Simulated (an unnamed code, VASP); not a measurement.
# ZrTi3C4: VASP beside the unnamed code

The input INCAR:

```
SYSTEM = ZrTi3C4
ALGO = Normal ; EDIFF = 1E-6
EDIFFG = -0.04 ; ENCUT = 600
GGA = PE ; IBRION = 2
ISIF = 3 ; ISMEAR = 0
LASPH = .True. ; LCHARG = .False.
LREAL = .False. ; LWAVE = .False.
NELM = 80 ; NSW = 90
PREC = Accurate ; SIGMA = 0.1
```

Contents of KPOINTS:

```
k-points
0
Gamma
  4 4 4
  0 0 0
```

File POSCAR:

```
ZrTi3C4
1.0
    4.8054145400      0.0000000000      0.0000000000
    0.0000000000      4.8054145400      0.0000000000
    0.0000000000      0.0000000000      4.8054145400
Zr Ti C
1 3 4
Direct
    0.0000000000      0.0000000000      0.0000000000
    0.5000000000      0.0000000000      0.5000000000
    0.5000000000      0.5000000000      0.0000000000
    0.0000000000      0.5000000000      0.5000000000
    0.0000000000      0.5000000000      0.0000000000
    0.5000000000      0.5000000000      0.5000000000
    0.0000000000      0.0000000000      0.5000000000
    0.5000000000      0.0000000000      0.0000000000
```

Input for the unnamed code:

```yaml
crystal:
  lattice:
    - [4.80541454, 0.0, 0.0]
    - [0.0, 4.80541454, 0.0]
    - [0.0, 0.0, 4.80541454]
  atoms:
    - { symbol: Zr, position: [0.0, 0.0, 0.0] }
    - { symbol: Ti, position: [0.5, 0.0, 0.5] }
    - { symbol: Ti, position: [0.5, 0.5, 0.0] }
    - { symbol: Ti, position: [0.0, 0.5, 0.5] }
    - { symbol: C, position: [0.0, 0.5, 0.0] }
    - { symbol: C, position: [0.5, 0.5, 0.5] }
    - { symbol: C, position: [0.0, 0.0, 0.5] }
    - { symbol: C, position: [0.5, 0.0, 0.0] }
basis:
  ecutwfc: 420
kpoints:
  mp_grid: { grid: [4, 4, 4] }
hamiltonian:
  xc: pbe
scf:
  occupations: { method: gaussian, width: 0.1 }
  lower_state_search: "off"
output:
  forces: true
  stress: true
  eigenvalues: true
relax:
  adjacent_minimum: "off"
  f_tol: 0.04
  max_steps: 70
  cell: { stress_tol: 0.4 }
```

Alike in both runs: task relaxation of cell and atoms; functional PBE; k mesh 4 × 4 × 4; occupations gaussian, width 0.1 eV; no spin polarisation.

|  | VASP | unnamed code |
| --- | --- | --- |
| version | VASP 6.6.1 | unnamed code |
| potentials or method | VASP PAW PBE potentials, release 64 (Zr_sv, Ti_sv, C), cutoff 600 eV | scalar-relativistic, plane waves, PAW |
| valence electrons in the cell | 64 | 64 |

VASP gave:

* gap on the k mesh at the Fermi level, each at its own relaxed structure (eV): none
* relaxed volume (Å³/atom): 10.94
* relaxed length of the cell vector where the two differ most in proportion (Å): 4.440

Task: Which values does the unnamed code return?

Result: gap on the k mesh at the Fermi level, each at its own relaxed structure (eV): none; relaxed volume (Å³/atom): 10.97; relaxed length of the cell vector where the two differ most in proportion (Å): 4.444.

A gap of «none» marks a metal or a gap that the smearing closes.

Noted on VASP's run: the volume moved by over 15 %.

Run times:

- unnamed code: 15 s of wall time on 1 thread of an Intel Xeon Platinum 8488C (Sapphire Rapids), started by `dft run input.yaml --threads 1 --pin off --max-ram 2560MiB --backend cpu --events-out ev --progress --plain --runs-dir out`.

Each time is that of a single run on a shared host, so it is rough. The unnamed code's time covers its whole relaxation, of 6 steps. The unnamed code was a development build.
